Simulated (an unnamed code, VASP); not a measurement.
Two plane-wave programs on Ti2O3

```
CELL_PARAMETERS angstrom
7.77643 0.00000 0.00000
0.00000 2.81643 0.00000
0.00000 0.00000 8.07660
ATOMIC_POSITIONS crystal
Ti 0.02963 0.25000 0.68466
Ti 0.52963 0.25000 0.81534
Ti 0.97037 0.75000 0.31534
Ti 0.47037 0.75000 0.18466
Ti 0.19652 0.25000 0.01833
Ti 0.69652 0.25000 0.48167
Ti 0.80348 0.75000 0.98167
Ti 0.30348 0.75000 0.51833
O 0.94260 0.25000 0.12465
O 0.44260 0.25000 0.37535
O 0.05740 0.75000 0.87535
O 0.55740 0.75000 0.62465
O 0.12095 0.25000 0.44745
O 0.62095 0.25000 0.05255
O 0.87905 0.75000 0.55255
O 0.37905 0.75000 0.94745
O 0.79243 0.25000 0.80894
O 0.29243 0.25000 0.69106
O 0.20757 0.75000 0.19106
O 0.70757 0.75000 0.30894
```

Alike in both runs: functional PBEsol; k mesh 6 × 12 × 6; occupations gaussian, width 0.01 eV; no spin polarisation.

The unnamed code relaxed the structure, and its values are those at the end. VASP's run is a single point on that final structure, the one shown.

|  | VASP | unnamed code |
| --- | --- | --- |
| version | VASP 6.6.1 | unnamed code |
| potentials or method | VASP PAW PBE potentials, release 64 (Ti_sv, O) | scalar-relativistic, plane waves, PAW |
| plane-wave cutoff (eV) | 520 | 420 |
| valence electrons in the cell | 168 | 168 |

```tsv
	VASP	unnamed code	unnamed code less VASP
gap on the k mesh at the Fermi level (eV)	0.14	0.15	+0.006
least direct gap on the mesh (eV)	0.18	0.19	+0.007
pressure (GPa)	0.9	0.0	-0.86
rms of the force components (eV/Å)	0.021	0.001	-0.0203
```

VASP's potentials were made for PBE, not for PBEsol. With one functional, cell and mesh, what is left measures potentials, basis and numerics.

How long it took:

- unnamed code: 10 min of wall time on 4 threads of an Intel Xeon at 2.5 GHz (Skylake/Cascade Lake), started by `dft run input.yaml --threads 4 --pin off --max-ram 10240MiB --backend cpu --events-out ev --progress --plain --runs-dir out`.

Each run was timed once on a host shared with other jobs, which can slow it. The unnamed code's time covers its whole relaxation, of 8 steps. The unnamed code was a development build. These times show the scale of the cost.
